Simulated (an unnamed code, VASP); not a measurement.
**Two plane-wave programs on Sc**

```xyz
2
Lattice="3.4930 0.0000 0.0000 -1.7465 3.0250 0.0000 0.0000 0.0000 4.7271" Properties=species:S:1:pos:R:3 pbc="T T T"
Sc    0.0000    2.0167    1.1818
Sc    1.7465    1.0083    3.5453
```

Alike in both runs: task single point; functional PBEsol; k mesh 18 × 18 × 10; occupations gaussian, width 0.15 eV; no spin polarisation.

|  | VASP | unnamed code |
| --- | --- | --- |
| version | VASP 6.6.1 | unnamed code |
| potentials or method | VASP PAW PBE potentials, release 64 (Sc_sv) | scalar-relativistic, plane waves, PAW |
| plane-wave cutoff (eV) | 520 | 420 |
| valence electrons in the cell | 22 | 22 |

|  | VASP | unnamed code | unnamed code less VASP |
| --- | --- | --- | --- |
| gap on the k mesh at the Fermi level (eV) | none | none | - |
| pressure (GPa) | -2.7 | -2.7 | 0.00 |
| traceless stress, the component that is largest in VASP (GPa) | 6.27 | 6.27 | 0.000 |

VASP's potentials were made for PBE, not for PBEsol. A gap of «none» marks a metal or a gap that the smearing closes.
